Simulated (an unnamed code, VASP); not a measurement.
**LaScN2: VASP beside the unnamed code**

INCAR

```
SYSTEM = LaScN2
PREC = Accurate
ENCUT = 520
EDIFF = 1E-6
ISMEAR = -1
SIGMA = 0.02
LREAL = .False.
LASPH = .True.
NELM = 60
ALGO = Normal
ISIF = 2
LWAVE = .False.
LCHARG = .False.
GGA = PE
NBANDS = 24
```

The input KPOINTS:

```
regular mesh
0
Gamma
  6 6 4
  0 0 0
```

File POSCAR:

```
LaScN2
1.0
    3.5004366704      0.0000000000      0.0000000000
    0.0000000000      3.5004366704      0.0000000000
    0.0000000000      0.0000000000      4.9041839356
Sc N La
1 2 1
Direct
    0.0000000000      0.0000000000      0.0000000000
    0.0000000000      0.0000000000      0.5000000000
    0.5000000000      0.5000000000      0.0000000000
    0.5000000000      0.5000000000      0.5000000000
```

Input for the unnamed code:

```yaml
crystal:
  lattice:
    - [3.5004366704, 0.0, 0.0]
    - [0.0, 3.5004366704, 0.0]
    - [0.0, 0.0, 4.9041839356]
  atoms:
    - { symbol: Sc, position: [0.0, 0.0, 0.0] }
    - { symbol: "N", position: [0.0, 0.0, 0.5] }
    - { symbol: La, position: [0.5, 0.5, 0.5] }
    - { symbol: "N", position: [0.5, 0.5, 0.0] }
kpoints:
  mp_grid: { grid: [6, 6, 4] }
hamiltonian:
  xc: pbe
scf:
  occupations: { method: fermi_dirac, width: 0.02 }
  n_extra_bands: 5
output:
  forces: true
  stress: true
  eigenvalues: true
```

Alike in both runs: task single point; functional PBE; k mesh 6 × 6 × 4; occupations fermi-dirac, width 0.02 eV; no spin polarisation.

|  | VASP | unnamed code |
| --- | --- | --- |
| version | VASP 6.6.1 | unnamed code |
| potentials or method | VASP PAW PBE potentials, release 64 (Sc_sv, N, La) | plane waves, PAW |
| plane-wave cutoff (eV) | 520 | 420 |
| valence electrons in the cell | 32 | 32 |

|  | VASP | unnamed code | unnamed code less VASP |
| --- | --- | --- | --- |
| pressure (GPa) | 4.4 | 4.5 | +0.07 |

With one functional, cell and mesh, what is left measures potentials, basis and numerics.

Spin-orbit coupling is off throughout.

Run times:

- unnamed code: 1.3 s of wall time on 2 threads of an Arm Neoverse V2, started by `dft run input.yaml --threads 2 --pin off --max-ram 2764MiB --backend cpu --events-out ev --progress --plain --runs-dir out`.

Each time is that of a single run on a shared host, so it is rough. A run may also have computed things that aren't shown. The unnamed code was a development build.
